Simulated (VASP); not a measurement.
In2NF, 8 atoms in the cell. The typed cell holds 8 atoms: a = 4.737 Å, b = 4.743 Å, c = 6.663 Å, α = 69.04°, β = 67.74°, γ = 89.82°. 

| Item | Value |
| --- | --- |
| Program | VASP 6.6.1 |
| Task | single point |
| Functional | PBEsol |
| Potentials or basis | VASP PAW PBE potentials, release 64 (N, In_d, F) |
| Cutoff | 520 eV |
| k mesh | 4 × 3 × 3 |
| Occupations | fermi-dirac, width 0.1 eV |
| Spin | no spin polarisation |
| Dipole correction | no |
| Further INCAR settings | ALGO = Normal; EDIFF = 1e-06; NBANDS = 48 |

Potentials or basis: VASP PAW PBE potentials, release 64 (N, In_d, F).

Run with:

```sh
$ cat potpaw_PBE.64/N/POTCAR potpaw_PBE.64/In_d/POTCAR potpaw_PBE.64/F/POTCAR > POTCAR
$ mpirun -np 1 vasp_std > vasp.out
```

Hardware: 1 thread of Intel(R) Xeon(R) Platinum 8488C (Sapphire Rapids) (shared host).

Task: Estimate the wall time of this run.

Result: Run time: 120 s on 1 thread of Intel(R) Xeon(R) Platinum 8488C (Sapphire Rapids), with other jobs on the host, peak memory 0.3 GiB. Counts: scf iterations 16, k points 19.
